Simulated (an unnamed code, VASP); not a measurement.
One calculation of Ni, two programs

```
Ni
1.0
     2.32927    0.03494    0.03494
     0.03494    2.32927    0.03494
     0.03494    0.03494    2.32927
Ni
1
Cartesian
  0.0000 0.0000 0.0000
```

Change from the starting cell: equal xy, yz and zx shear strains of +3 %.

Alike in both runs: task single point; functional PBE; k mesh 16 × 16 × 16; occupations fermi-dirac, width 0.05 eV; collinear spin.

```csv
,VASP,unnamed code
version,VASP 6.6.1,unnamed code
potentials or method,"VASP PAW PBE potentials, release 64 (Ni), cutoff 520 eV","all-electron LAPW, scalar-relativistic"
```

|  | VASP | unnamed code | unnamed code less VASP |
| --- | --- | --- | --- |
| pressure (GPa) | -0.2 | 0.0 | +0.18 |
| traceless stress, the component that is largest in VASP (GPa) | 0.93 | 0.95 | +0.024 |
| net moment per atom (μB) | 0.55 | 0.56 | +0.018 |
| size of the moment on the site where the two differ most (μB) | 0.55 | 0.58 | +0.030 |

Site moments also hang on the region over which each program counts them. The unnamed code ran all-electron here, and VASP with PAW potentials.
